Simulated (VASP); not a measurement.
Set up this calculation in VASP 6.6.1, as the native input.

- Task: relaxation of cell and atoms
- Functional: PBE
- Potentials or basis: VASP PAW PBE potentials, release 64 (Ta_pv, Ge_d, W_sv)
- Cutoff: 600 eV
- k mesh: 10 × 10 × 4
- Occupations: gaussian, width 0.1 eV
- Spin: no spin polarisation
- Dipole correction: no
- Further INCAR settings: ALGO = Normal; EDIFF = 1e-06; IBRION = 2; EDIFFG = -0.01; NSW = 100; ISIF = 3

The structure of TaGe3W2 lies in POSCAR:

```
TaGe3W2
1.0
    3.6383193977      0.0000000000      0.0000000000
    0.0000000000      3.6383193977      0.0000000000
    0.0000000000      0.0000000000     10.0443812906
Ta Ge W
1 3 2
Direct
    0.0000000000      0.0000000000      0.0000000000
    0.0000000000      0.0000000000      0.2568941315
    0.0000000000      0.0000000000      0.7431058685
    0.5000000000      0.5000000000      0.0000000000
    0.0000000000      0.0000000000      0.5000000000
    0.5000000000      0.5000000000      0.5000000000
```

The cell was generated, and may not be a known phase.

These files were run (other wordings do the same):

INCAR

```
SYSTEM = TaGe3W2
  ALGO = Normal
  EDIFF = 1E-6
  EDIFFG = -0.01
  ENCUT = 600
  GGA = PE
  IBRION = 2
  ISIF = 3
  ISMEAR = 0
  LASPH = .True.
  LCHARG = .False.
  LREAL = .False.
  LWAVE = .False.
  NELM = 80
  NSW = 100
  PREC = Accurate
  SIGMA = 0.1
```

KPOINTS

```
k-points
0
Gamma
  10 10 4
  0 0 0
```

Potentials or basis: VASP PAW PBE potentials, release 64 (Ta_pv, Ge_d, W_sv).

Launch:

```console
$ cat potpaw_PBE.64/Ta_pv/POTCAR potpaw_PBE.64/Ge_d/POTCAR potpaw_PBE.64/W_sv/POTCAR > POTCAR
$ mpirun -np 1 vasp_std > vasp.out
```

Results of the run:

* Relaxed volume: 22.30 Å³/atom
* Relaxed cell: a = 3.642 Å, b = 3.642 Å, c = 10.087 Å, α = 90.00°, β = 90.00°, γ = 90.00°
* Space group after relaxing (to 0.1 Å): P4/mmm (No. 123)
* Energy gained by relaxing: 0.5 meV/atom
* Ionic steps: 7
* Pressure after relaxing: 0.0 GPa
* Band gap on the k mesh: zero (an odd number of electrons rules out a gap without spin polarisation)

Caveat: spin-orbit coupling is left out, which moves the levels of the heavy elements; an odd number of electrons without spin polarisation forces a metal; a magnetic or distorted state may lie lower.

Wall time 22 min on 1 thread of Intel(R) Xeon(R) 6975P-C (Granite Rapids), with other jobs on the host, peak memory 0.58 GiB.
